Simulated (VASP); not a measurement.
# Mg in VASP: further runs

The runs below take Mg through single point, with PBE.

Everything below comes from runs of VASP 6.6.1. Logs are shortened: lines on timing, memory, paths and dates and some standing lists are left out, and cuts for length are marked.

### Step 1. The cell of the first run

The cell holds a sheet with vacuum, 3 atoms: a = 5.216 Å, b = 5.216 Å, c = 14.000 Å, α = 90.00°, β = 90.00°, γ = 120.00°.

The cell was generated, and may not be a known phase.

### Step 2. Single point, PBE

INCAR reads:

```
SYSTEM = Mg
  PREC = Accurate
  ENCUT = 520
  EDIFF = 1E-7
  ISMEAR = 0
  SIGMA = 0.1
  LREAL = .FALSE.
  LASPH = .TRUE.
  NELM = 60
  ALGO = Normal
  ISIF = 2
  LWAVE = .FALSE.
  LCHARG = .TRUE.
  LDIPOL = .TRUE.
  IDIPOL = 3
  DIPOL = 0.5 0.5 0.500
  GGA = PE
  LELF = .TRUE.
  LVHAR = .TRUE.
  LVACPOTAV = .TRUE.
  NBANDS = 10
```

KPOINTS reads:

```
regular mesh
0
G
  6 6 1
  0 0 0
```

POSCAR reads:

```
Mg
1.0
    5.2159540000      0.0000000000      0.0000000000
   -2.6079770000      4.5171480000      0.0000000000
    0.0000000000      0.0000000000     14.0000000000
Mg
3
Direct
    0.5000000000      0.0000000000      0.5000000000
    0.0000000000      0.5000000000      0.5000000000
    0.5000000000      0.5000000000      0.5000000000
```

Potentials or basis: VASP PAW PBE potentials, release 64 (Mg).

The run is started by

```
> cat potpaw_PBE.64/Mg/POTCAR > POTCAR
> mpirun -np 1 vasp_std > vasp.out
```

OUTCAR:

```text
SYSTEM = Mg
   PREC = Accurate
   ENCUT = 520
   EDIFF = 1E-7
   ISMEAR = 0
   LREAL = .FALSE.
   LASPH = .TRUE.
   NELM = 60
   ISIF = 2
   GGA = PE

 ion  position               nearest neighbor table
   1  0.500  0.000  0.500-   2 2.61   3 2.61   3 2.61   2 2.61
   2  0.000  0.500  0.500-   1 2.61   1 2.61   3 2.61   3 2.61
   3  0.500  0.500  0.500-   1 2.61   1 2.61   2 2.61   2 2.61

  LATTYP: Found a hexagonal cell.
 ALAT       =     5.2159540000
 C/A-ratio  =     2.6840727506

  Lattice vectors:

 A1 = (   5.2159540000,   0.0000000000,   0.0000000000)
 A2 = (  -2.6079770000,   4.5171480000,   0.0000000000)
 A3 = (   0.0000000000,   0.0000000000,  14.0000000000)

Analysis of symmetry for initial positions (statically):
=====================================================================
 Subroutine PRICEL returns:
 Original cell was already a primitive cell.

 Routine SETGRP: Setting up the symmetry group for a
 hexagonal supercell.

 Subroutine GETGRP returns: Found 24 space group operations
 (whereof 24 operations were pure point group operations)
 out of a pool of 24 trial point group operations.

The static configuration has the point symmetry D_6h.

Analysis of symmetry for dynamics (positions and initial velocities):
=====================================================================
 Subroutine PRICEL returns:
 Original cell was already a primitive cell.

 Routine SETGRP: Setting up the symmetry group for a
 hexagonal supercell.

 Subroutine GETGRP returns: Found 24 space group operations
 (whereof 24 operations were pure point group operations)
 out of a pool of 24 trial point group operations.

The dynamic configuration has the point symmetry D_6h.

 Subroutine INISYM returns: Found 24 space group operations
 (whereof 24 operations are pure point group operations),
 and found     1 'primitive' translations

----------------------------------------------------------------------------------------

                                     Primitive cell

  volume of cell :     329.8573

  direct lattice vectors                    reciprocal lattice vectors
     5.215954000  0.000000000  0.000000000     0.191719482  0.110689311  0.000000000
    -2.607977000  4.517148000  0.000000000     0.000000000  0.221378622  0.000000000
     0.000000000  0.000000000 14.000000000     0.000000000  0.000000000  0.071428571

  length of vectors
     5.215954000  5.215953421 14.000000000     0.221378597  0.221378622  0.071428571

  position of ions in fractional coordinates (direct lattice)
     0.500000000  0.000000000  0.500000000
     0.000000000  0.500000000  0.500000000
     0.500000000  0.500000000  0.500000000

  ion indices of the primitive-cell ions
   primitive index   ion index
                 1           1
                 2           2
                 3           3

----------------------------------------------------------------------------------------

 KPOINTS: regular mesh

Automatic generation of k-mesh.
 Grid dimensions read from file:
 generate k-points for:    6    6    1

 Generating k-lattice:

  Cartesian coordinates                     Fractional coordinates (reciprocal lattice)
     0.031953247  0.018448219  0.000000000     0.166666667  0.000000000  0.000000000
     0.000000000  0.036896437  0.000000000     0.000000000  0.166666667  0.000000000
     0.000000000  0.000000000  0.071428571     0.000000000  0.000000000  1.000000000

  Length of vectors
     0.036896433  0.036896437  0.071428571

  Shift w.r.t. Gamma in fractional coordinates (k-lattice)
     0.000000000  0.000000000  0.000000000

 Subroutine IBZKPT returns following result:
 ===========================================

 Found      7 irreducible k-points:

 Following reciprocal coordinates:
            Coordinates               Weight
  0.000000  0.000000  0.000000      1.000000
  0.166667  0.000000  0.000000      6.000000
  0.333333  0.000000  0.000000      6.000000
  0.500000 -0.000000  0.000000      3.000000
  0.166667  0.166667  0.000000      6.000000
  0.333333  0.166667  0.000000     12.000000
  0.333333  0.333333  0.000000      2.000000
   k-points           NKPTS =      7   k-points in BZ     NKDIM =      7   number of bands    NBANDS=     10
   number of dos      NEDOS =    301   number of ions     NIONS =      3
   total plane-waves  NPLWV = 172800
   dimension x,y,z NGX =    40 NGY =   40 NGZ =  108
   dimension x,y,z NGXF=    80 NGYF=   80 NGZF=  216
   ions per type =               3
   NGX,Y,Z   is equivalent  to a cutoff of  12.75, 12.75, 12.82 a.u.
   NGXF,Y,Z  is equivalent  to a cutoff of  25.50, 25.50, 25.65 a.u.
 SYSTEM =  Mg
   PREC   = accura    normal or accurate (medium, high low for compatibility)
   ISTART =      0    job   : 0-new  1-cont  2-samecut
   ICHARG =      2    charge: 1-file 2-atom 10-const
   ISPIN  =      1    spin polarized calculation?
   LNONCOLLINEAR =      F non collinear calculations
   LSORBIT =      F    spin-orbit coupling
   LASPH  =      T    aspherical Exc in radial PAW
   ENCUT  =  520.0 eV  38.22 Ry    6.18 a.u.   9.70  9.70 26.03*2*pi/ulx,y,z
   NELM   =     60;   NELMIN=  2; NELMDL= -5     # of ELM steps
   EDIFF  = 0.1E-06   stopping-criterion for ELM
   LREAL  =      F    real-space projection
   EDIFFG = 0.1E-05   stopping-criterion for IOM
   NSW    =      0    number of steps for IOM
   IBRION =     -1    ionic relax: 0-MD 1-quasi-New 2-CG
   NFREE  =      0    steps in history (QN), initial steepest desc. (CG)
   ISIF   =      2    stress and relaxation
   ISYM   =      2    0-nonsym 1-usesym 2-fastsym
   POTIM  = 0.5000    time-step for ionic-motion
   TEBEG  =    0.0;   TEEND  =   0.0 temperature during run
   PSTRESS=    0.0 pullay stress
   NELECT =       6.0000    total number of electrons
   NUPDOWN=      -1.0000    fix difference up-down
   EMIN   =  10.00;   EMAX   =-10.00  energy-range for DOS
   EFERMI =   0.00;   METHOD = LEGACY
   ISMEAR =     0;   SIGMA  =   0.10  broadening in eV -4-tet -1-fermi 0-gaus
   EFERMI_NEDOS =   21; number of points for ismear=-14 and -15
   IALGO  =     38    algorithm
   IMIX   =      4    mixing-type and parameters
     AMIX     =   0.40;   BMIX     =  1.00
     AMIX_MAG =   1.60;   BMIX_MAG =  1.00
  volume/ion in A,a.u.               =     109.95       742.00
  Fermi-wavevector in a.u.,A,eV,Ry     =   0.430543  0.813608  2.522075  0.185367
  Thomas-Fermi vector in A             =   1.399143
   LORBIT       =      0    0 simple, 1 ext, 2 COOP (PROOUT), +10 PAW based schemes
   GGA     = PE    functional components
   LHFCALC =     F    Hartree Fock is set to
   AEXX    =    0.0000 exact exchange contribution
   IVDW    =     0    specifies the selected vdW correction
   LEPSILON=     F    determine dielectric tensor
   LRPA    =     F    only Hartree local field effects (RPA)
 non-spin polarized calculation
 Gauss-broadening in eV      SIGMA  =   0.10
  energy-cutoff  :      520.00
  volume of cell :      329.86
 maximum number of plane-waves:      8891
 NGX is ok and might be reduce to    40

 number of electron       6.0000000 magnetization

 dipolmoment           0.000000      0.000000      0.000000 electrons x Angstroem

 Free energy of the ion-electron system (eV)
  ---------------------------------------------------
  ext. energy  EPLUGINS =         0.00000000
  ---------------------------------------------------
  free energy    TOTEN  =        -0.79925731 eV

  energy without entropy =       -0.78549622  energy(sigma->0) =       -0.79237677

 E-fermi :  -2.3390     XC(G=0):  -2.8868

 val. band max:       -2.3729653076   @ k =   0.5000  -0.0000   0.0000
 cond. band min:      -2.2785269854   @ k =   0.3333   0.0000   0.0000
 fundamental gap:      0.0944383222
 Fermi energy:        -2.3390167593

 k-point     1 :       0.0000    0.0000    0.0000
  band No.  band energies     occupation
      1      -7.7195      2.00000
      2      -3.0069      2.00000
      3      -2.6115      1.99988
      4      -0.5125      0.00000
      5      -0.5125      0.00000
      6       0.1042      0.00000
      7       0.1042      0.00000
      8       0.3093      0.00000
      9       1.0665      0.00000
     10       1.6680      0.00000

 k-point     2 :       0.1667    0.0000    0.0000
  band No.  band energies     occupation
      1      -7.5267      2.00000
      2      -3.2844      2.00000
      3      -2.8218      2.00000
      4      -1.5287      0.00000
      5      -1.1910      0.00000
      6       0.5190      0.00000
      7       1.0321      0.00000
      8       1.1090      0.00000
      9       1.5898      0.00000
     10       1.8671      0.00000

 k-point     3 :       0.3333    0.0000    0.0000
  band No.  band energies     occupation
      1      -6.9678      2.00000
      2      -4.6038      2.00000
      3      -2.2785      0.39230
      4      -2.1760      0.02115
      5      -1.7501      0.00000
      6       0.0574      0.00000
      7       1.1228      0.00000
      8       2.3050      0.00000
      9       2.3811      0.00000
     10       2.5402      0.00000

 k-point     4 :       0.5000   -0.0000    0.0000
  band No.  band energies     occupation
      1      -6.3406      2.00000
      2      -5.5373      2.00000
      3      -2.3730      1.36885
      4      -1.9409      0.00000
      5      -1.6381      0.00000
      6      -0.9315      0.00000
      7       1.9634      0.00000
      8       2.2584      0.00000
      9       2.3473      0.00000
     10       2.5083      0.00000

 k-point     5 :       0.1667    0.1667    0.0000
  band No.  band energies     occupation
      1      -7.1488      2.00000
      2      -4.1178      2.00000
      3      -2.7860      2.00000
      4      -2.4561      1.90215
      5      -0.5982      0.00000
      6       0.6208      0.00000
      7       0.8065      0.00000
      8       0.9852      0.00000
      9       1.6755      0.00000
     10       2.3290      0.00000

 k-point     6 :       0.3333    0.1667    0.0000
  band No.  band energies     occupation
      1      -6.4528      2.00000
      2      -5.1917      2.00000
      3      -3.4535      2.00000
      4      -1.7678      0.00000
      5      -0.5355      0.00000
      6      -0.5137      0.00000
      7       1.0592      0.00000
      8       1.6128      0.00000
      9       1.8822      0.00000
     10       2.9459      0.00000

 k-point     7 :       0.3333    0.3333    0.0000
  band No.  band energies     occupation
      1      -5.7570      2.00000
      2      -5.7570      2.00000
      3      -4.1173      2.00000
      4      -1.0698      0.00000
      5      -1.0698      0.00000
      6       0.3355      0.00000
      7       0.8860      0.00000
      8       0.8860      0.00000
      9       2.6446      0.00000
     10       2.6446      0.00000

------------------------ aborting loop because EDIFF is reached ----------------------------------------

  FORCE on cell =-STRESS in cart. coord.  units (eV):
  Direction    XX          YY          ZZ          XY          YZ          ZX
  --------------------------------------------------------------------------------------
  -------------------------------------------------------------------------------------
  Total        7.4708180      7.4708158      0.0006417      0.0000000      0.0000000      0.0000000
  in kB       36.2871308     36.2871200      0.0031167      0.0000000      0.0000000      0.0000000
  external PRESSURE =      24.1924558 kB  Pullay stress =       0.0000000 kB

 VOLUME and BASIS-vectors are now :
 -----------------------------------------------------------------------------
  energy-cutoff  :      520.00
  volume of cell :      329.86
      direct lattice vectors                 reciprocal lattice vectors
     5.215954000  0.000000000  0.000000000     0.191719482  0.110689311  0.000000000
    -2.607977000  4.517148000  0.000000000     0.000000000  0.221378622  0.000000000
     0.000000000  0.000000000 14.000000000     0.000000000  0.000000000  0.071428571

 POSITION                                       TOTAL-FORCE (eV/Angst)
 -----------------------------------------------------------------------------------
      2.60798      0.00000      7.00000        -0.000000      0.000000      0.000000
     -1.30399      2.25857      7.00000         0.000000      0.000000      0.000000
      1.30399      2.25857      7.00000        -0.000000      0.000000      0.000000
 -----------------------------------------------------------------------------------
    total drift:                                0.000000     -0.000000     -0.000000

  FREE ENERGIE OF THE ION-ELECTRON SYSTEM (eV)
  ---------------------------------------------------
  free  energy   TOTEN  =        -0.7992573122 eV

  energy  without entropy=       -0.7854962244  energy(sigma->0) =       -0.79237677

 vacuum level on the upper side and lower side of the slab         1.452         1.452
```

It took 23 s on 1 thread of Intel Xeon 6975P-C (Granite Rapids), shared host; peak memory 0.4 GiB.

Results:

* Free energy: -0.7993 eV
* Band gap on the k mesh: zero (bands 3 and 4 overlap by 0.18 eV)

[end of part 1 of 2]

The gap in the log of VASP goes by the Fermi energy; the results here count the filled bands.